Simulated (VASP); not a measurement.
# TiB2 (P6/mmm) in VASP: single point with PBE

Aim: the single point of TiB2 with PBE.

Program: VASP 6.6.1. These are calculated values, not measurements. Logs are shortened: lines on timing, memory, paths and dates and some standing lists are left out, and cuts for length are marked.

## Step 1: The cell of the first run

It takes space group P6/mmm (No. 191, hexagonal). The conventional cell has a = 3.032 Å, b = 3.032 Å, c = 3.224 Å, α = 90.00°, β = 90.00°, γ = 120.00°. Ti (site symmetry 6/mmm) has 12 B at 2.38 Å and 6 Ti at 3.03 Å within 3.1 Å. Within 2.4 Å of B (site symmetry -6m2) lie 3 B at 1.75 Å and 6 Ti at 2.38 Å.

## Step 2: Single point, PBE

Input file INCAR:

```
SYSTEM = TiB2
PREC     = Accurate       ! precision mode
ENCUT    = 520            ! plane-wave cutoff, eV
EDIFF    = 1E-6           ! SCF threshold, eV
ISMEAR   = 1              ! smearing method
SIGMA    = 0.1            ! smearing width, eV
LREAL    = Auto         
LASPH    = .TRUE.         ! aspherical terms in the spheres
NELM     = 100            ! most SCF steps
ALGO     = Normal         ! electronic algorithm
ISIF     = 2              ! what is computed and relaxed
LWAVE    = .FALSE.        ! write WAVECAR
LCHARG   = .FALSE.        ! write CHGCAR
GGA      = PE             ! functional
NBANDS   = 132            ! bands
KPAR     = 4
```

Input file KPOINTS:

```
Automatic mesh
0
G
  5 3 4
  0 0 0
```

Input file POSCAR:

```
TiB2
1.0
    6.0635047162      0.0000000578      0.0000000000
   -4.5476286123      7.8767236369      0.0000000000
    0.0000000000      0.0000000000      6.4483601606
Ti B
12 24
Direct
    0.0000000000      0.0000000000      0.0000000000
    0.0000000000      0.0000000000      0.5000000000
    0.0000000000      0.3333333333      0.0000000000
    0.0000000000      0.3333333333      0.5000000000
    0.0000000000      0.6666666667      0.0000000000
    0.0000000000      0.6666666667      0.5000000000
    0.5000000000      0.0000000000      0.0000000000
    0.5000000000      0.0000000000      0.5000000000
    0.5000000000      0.3333333333      0.0000000000
    0.5000000000      0.3333333333      0.5000000000
    0.5000000000      0.6666666667      0.0000000000
    0.5000000000      0.6666666667      0.5000000000
    0.1666666666      0.2222222222      0.2500000000
    0.3333333334      0.1111111111      0.2500000000
    0.1666666666      0.2222222222      0.7500000000
    0.3333333334      0.1111111111      0.7500000000
    0.1666666666      0.5555555556      0.2500000000
    0.3333333334      0.4444444444      0.2500000000
    0.1666666666      0.5555555556      0.7500000000
    0.3333333334      0.4444444444      0.7500000000
    0.1666666666      0.8888888889      0.2500000000
    0.3333333334      0.7777777778      0.2500000000
    0.1666666666      0.8888888889      0.7500000000
    0.3333333334      0.7777777778      0.7500000000
    0.6666666666      0.2222222222      0.2500000000
    0.8333333333      0.1111111111      0.2500000000
    0.6666666666      0.2222222222      0.7500000000
    0.8333333333      0.1111111111      0.7500000000
    0.6666666666      0.5555555556      0.2500000000
    0.8333333333      0.4444444444      0.2500000000
    0.6666666666      0.5555555556      0.7500000000
    0.8333333333      0.4444444444      0.7500000000
    0.6666666666      0.8888888889      0.2500000000
    0.8333333333      0.7777777778      0.2500000000
    0.6666666666      0.8888888889      0.7500000000
    0.8333333333      0.7777777778      0.7500000000
```

Potentials or basis: VASP PAW PBE potentials, release 64 (Ti_sv, B).

On the command line:

```console
cat potpaw_PBE.64/Ti_sv/POTCAR potpaw_PBE.64/B/POTCAR > POTCAR
mpirun -np 4 vasp_std > vasp.out
```

OUTCAR:

```text
SYSTEM = TiB2
   PREC = Accurate
   ENCUT = 520
   EDIFF = 1E-6
   ISMEAR = 1
   LREAL = Auto
   LASPH = .TRUE.
   NELM = 100
   ISIF = 2
   GGA = PE

 ion  position               nearest neighbor table
   1  0.000  0.000  0.000-  21 2.38  23 2.38  13 2.38  15 2.38  34 2.38  36 2.38  26 2.38  28 2.38
                            33 2.38  14 2.38  35 2.38  16 2.38
   2  0.000  0.000  0.500-  21 2.38  23 2.38  13 2.38  15 2.38  34 2.38  36 2.38  26 2.38  28 2.38
                            33 2.38  14 2.38  35 2.38  16 2.38
   3  0.000  0.333  0.000-  13 2.38  15 2.38  26 2.38  28 2.38  30 2.38  32 2.38  27 2.38  20 2.38
                            25 2.38  18 2.38  19 2.38  17 2.38
   4  0.000  0.333  0.500-  13 2.38  15 2.38  26 2.38  28 2.38  30 2.38  32 2.38  27 2.38  20 2.38
                            25 2.38  18 2.38  19 2.38  17 2.38
   5  0.000  0.667  0.000-  17 2.38  19 2.38  21 2.38  23 2.38  34 2.38  36 2.38  29 2.38  31 2.38
                            22 2.38  24 2.38  30 2.38  32 2.38
   6  0.000  0.667  0.500-  17 2.38  19 2.38  21 2.38  23 2.38  34 2.38  36 2.38  29 2.38  31 2.38
                            22 2.38  24 2.38  30 2.38  32 2.38
   7  0.500  0.000  0.000-  14 2.38  16 2.38  33 2.38  35 2.38  25 2.38  27 2.38  22 2.38  24 2.38
                            26 2.38  28 2.38  23 2.38  21 2.38
   8  0.500  0.000  0.500-  14 2.38  16 2.38  33 2.38  35 2.38  25 2.38  27 2.38  22 2.38  24 2.38
                            26 2.38  28 2.38  23 2.38  21 2.38
   9  0.500  0.333  0.000-  25 2.38  27 2.38  18 2.38  20 2.38  14 2.38  16 2.38  30 2.38  32 2.38
[... 41 lines left out ...]
  30  0.833  0.444  0.250-  25 1.75  17 1.75  29 1.75  10 2.38   9 2.38   4 2.38   3 2.38   6 2.38
                             5 2.38
  31  0.667  0.556  0.750-  20 1.75  36 1.75  32 1.75  12 2.38  11 2.38   6 2.38   5 2.38  10 2.38
                             9 2.38
  32  0.833  0.444  0.750-  27 1.75  19 1.75  31 1.75  10 2.38   9 2.38   4 2.38   3 2.38   6 2.38
                             5 2.38
  33  0.667  0.889  0.250-  22 1.75  26 1.75  34 1.75   8 2.38   7 2.38  12 2.38  11 2.38   2 2.38
                             1 2.38
  34  0.833  0.778  0.250-  29 1.75  21 1.75  33 1.75   2 2.38   1 2.38  12 2.38  11 2.38   6 2.38
                             5 2.38
  35  0.667  0.889  0.750-  24 1.75  28 1.75  36 1.75   8 2.38   7 2.38  12 2.38  11 2.38   2 2.38
                             1 2.38
  36  0.833  0.778  0.750-  31 1.75  23 1.75  35 1.75   2 2.38   1 2.38  12 2.38  11 2.38   6 2.38
                             5 2.38

  LATTYP: Found a simple monoclinic cell.
 ALAT       =     6.0635047162
 B/A-ratio  =     1.0634707916
 C/A-ratio  =     1.3228756555
 COS(beta)  =    -0.1889822365

  Lattice vectors:

 A1 = (   6.0635047162,   0.0000000578,   0.0000000000)
 A2 = (   0.0000000000,   0.0000000000,   6.4483601606)
 A3 = (  -1.5158761039,  -7.8767236947,   0.0000000000)

Analysis of symmetry for initial positions (statically):
=====================================================================
 Subroutine PRICEL returns following result:

  LATTYP: Found a hexagonal cell.
 ALAT       =     3.0317523581
 C/A-ratio  =     1.0634707916
[... 159 lines left out ...]
   IALGO  =     38    algorithm
   IMIX   =      4    mixing-type and parameters
     AMIX     =   0.40;   BMIX     =  1.00
     AMIX_MAG =   1.60;   BMIX_MAG =  1.00
  volume/ion in A,a.u.               =       8.55        57.73
  Fermi-wavevector in a.u.,A,eV,Ry     =   1.454521  2.748645 28.784896  2.115630
  Thomas-Fermi vector in A             =   2.571662
   LORBIT       =      0    0 simple, 1 ext, 2 COOP (PROOUT), +10 PAW based schemes
   GGA     = PE    functional components
   LHFCALC =     F    Hartree Fock is set to
   AEXX    =    0.0000 exact exchange contribution
   IVDW    =     0    specifies the selected vdW correction
   LEPSILON=     F    determine dielectric tensor
   LRPA    =     F    only Hartree local field effects (RPA)
 non-spin polarized calculation
 Methfessel and Paxton  Order N= 1 SIGMA  =   0.10
  energy-cutoff  :      520.00
  volume of cell :      307.98
 maximum number of plane-waves:      8304
 NGX is ok and might be reduce to    48

 number of electron     216.0000008 magnetization

 Free energy of the ion-electron system (eV)
  ---------------------------------------------------
  ext. energy  EPLUGINS =         0.00000000
  ---------------------------------------------------
  free energy    TOTEN  =      -293.11254143 eV

  energy without entropy =     -293.10886480  energy(sigma->0) =     -293.11131589

 E-fermi :   9.9650     XC(G=0): -12.7671

 val. band max:        9.9589527414   @ k =   0.4000   0.3333   0.0000
 cond. band min:       9.9680769507   @ k =   0.0000   0.0000   0.0000
 fundamental gap:      0.0091242093
 Fermi energy:         9.9649848392

 k-point     1 :       0.0000    0.0000    0.0000
  band No.  band energies     occupation
      1     -46.9591      2.00000
      2     -46.9443      2.00000
      3     -46.9187      2.00000
      4     -46.9187      2.00000
      5     -46.9052      2.00000
      6     -46.9052      2.00000
[... 2941 lines left out ...]
    119      11.8478     -0.00000
    120      11.8478     -0.00000
 [bands above 120 left out]

------------------------ aborting loop because EDIFF is reached ----------------------------------------

  FORCE on cell =-STRESS in cart. coord.  units (eV):
  Direction    XX          YY          ZZ          XY          YZ          ZX
  --------------------------------------------------------------------------------------
  -------------------------------------------------------------------------------------
  Total        0.3856243      0.6058874      0.2015311      0.2252110      0.0000000      0.0000000
  in kB        2.0061175      3.1519830      1.0484172      1.1716060      0.0000000      0.0000000
  external PRESSURE =       2.0688392 kB  Pullay stress =       0.0000000 kB

 VOLUME and BASIS-vectors are now :
 -----------------------------------------------------------------------------
  energy-cutoff  :      520.00
  volume of cell :      307.98
      direct lattice vectors                 reciprocal lattice vectors
     6.063504716  0.000000058  0.000000000     0.164921121  0.095217256  0.000000000
    -4.547628612  7.876723637  0.000000000    -0.000000001  0.126956339  0.000000000
     0.000000000  0.000000000  6.448360161     0.000000000  0.000000000  0.155078187

 POSITION                                       TOTAL-FORCE (eV/Angst)
 -----------------------------------------------------------------------------------
      0.00000      0.00000      0.00000         0.000000     -0.000000     -0.000000
      0.00000      0.00000      3.22418         0.000000     -0.000000      0.000000
     -1.51588      2.62557      0.00000         0.000000     -0.000000      0.000000
     -1.51588      2.62557      3.22418         0.000000     -0.000000      0.000000
     -3.03175      5.25115      0.00000         0.000000     -0.000000      0.000000
     -3.03175      5.25115      3.22418         0.000000     -0.000000      0.000000
[... 28 lines left out ...]
     -0.00000      7.00153      4.83627        -0.016094     -0.012158     -0.000000
      1.51588      6.12634      4.83627         0.016094      0.012158      0.000000
 -----------------------------------------------------------------------------------
    total drift:                                0.000000      0.000000      0.000000

  FREE ENERGIE OF THE ION-ELECTRON SYSTEM (eV)
  ---------------------------------------------------
  free  energy   TOTEN  =      -293.1125414331 eV

  energy  without entropy=     -293.1088648041  energy(sigma->0) =     -293.11131589
```

It took 27 min on 4 MPI ranks of Oxide Virtual Turin-like, shared host; peak memory 0.77 GiB.

What came out:

```yaml
Free_energy: -293.1125 eV
Pressure: 0.2 GPa
Largest_force: 0.020 eV/Å
Band_gap_on_the_k_mesh: zero (bands 108 and 109 overlap by 0.59 eV)
```

Forces on the atoms (eV/Å):
```
Ti   0.000  0.000  0.000
Ti   0.000  0.000  0.000
Ti   0.000  0.000  0.000
Ti   0.000  0.000  0.000
Ti   0.000  0.000  0.000
Ti   0.000  0.000  0.000
Ti   0.000  0.000  0.000
Ti   0.000  0.000  0.000
Ti   0.000  0.000  0.000
Ti   0.000  0.000  0.000
Ti   0.000  0.000  0.000
Ti   0.000  0.000  0.000
B   -0.016 -0.012  0.000
B    0.016  0.012  0.000
B   -0.016 -0.012  0.000
B    0.016  0.012  0.000
B   -0.016 -0.012  0.000
B    0.016  0.012  0.000
B   -0.016 -0.012  0.000
B    0.016  0.012  0.000
B   -0.016 -0.012  0.000
B    0.016  0.012  0.000
B   -0.016 -0.012  0.000
B    0.016  0.012  0.000
B   -0.016 -0.012  0.000
B    0.016  0.012  0.000
B   -0.016 -0.012  0.000
B    0.016  0.012  0.000
B   -0.016 -0.012  0.000
B    0.016  0.012  0.000
B   -0.016 -0.012  0.000
B    0.016  0.012  0.000
B   -0.016 -0.012  0.000
B    0.016  0.012  0.000
B   -0.016 -0.012  0.000
B    0.016  0.012  0.000
```

Levels at points of the mesh, in eV from the Fermi level:
```
           k point  band 104  band 105  band 106  band 107  band 108  band 109  band 110  band 111  band 112  band 113
(0.00, 0.00, 0.00)     -0.53     -0.53     -0.41     -0.41     -0.16     -0.16      0.00      0.00      0.47      0.47
(0.00, 0.00, 0.50)     -1.82     -1.82     -1.82      0.43      0.43      0.63      0.63      0.64      0.64      1.63
```
